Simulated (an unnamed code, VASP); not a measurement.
AlGaN2 in VASP and in the unnamed code

```xyz
4
Lattice="3.1434 0.0000 0.0000 -1.5717 2.7223 0.0000 0.0000 0.0000 5.0930" Properties=species:S:1:pos:R:3 pbc="T T T"
Al    0.0000    1.8149   -0.0139
Ga    1.5717    0.9074    2.5428
N     0.0000    1.8149    1.8795
N     1.5717    0.9074    4.5043
```

Alike in both runs: task single point; functional HSE06; k mesh 6 × 6 × 4; no spin polarisation.

```csv
,VASP,unnamed code
version,VASP 6.6.1,unnamed code
potentials or method,"VASP PAW PBE potentials, release 64 (Al, Ga_d, N)","plane waves, PAW"
plane-wave cutoff (eV),520,420
occupations,"gaussian, width 0.01 eV",fixed
valence electrons in the cell,26,26
```

The unnamed code gave:

```
gap on the k mesh at the Fermi level (eV)                     : 4.21
pressure (GPa)                                                : -0.3
traceless stress, the component that is largest in VASP (GPa) : -0.29
rms of the force components (eV/Å)                            : 0.022
```

Problem. Which values does VASP return?

Solution. gap on the k mesh at the Fermi level (eV): 4.22; pressure (GPa): -0.5; traceless stress, the component that is largest in VASP (GPa): -0.21; rms of the force components (eV/Å): 0.026.

Atom by atom the forces differ by 0.004 eV/Å (rms over components). The unnamed code's warnings: stress exchange threshold loose, stress scf threshold loose.

Cost of the runs:

|  | VASP | unnamed code |
| --- | --- | --- |
| wall time | not given | 99 s |
| run on | 1 core | 2 threads |
| processor | Intel Xeon Platinum 8488C (Sapphire Rapids) | Arm Neoverse N1 |
| launch command | `mpirun -np 1 vasp_std > vasp.out` | `dft run input.yaml --threads 2 --pin off --max-ram 2211MiB --backend cpu --events-out ev --progress --plain --runs-dir out` |

Each time is that of a single run on a shared host, so it is rough. A time includes anything else that the run computed. The unnamed code was a development build. These times show the scale of the cost.
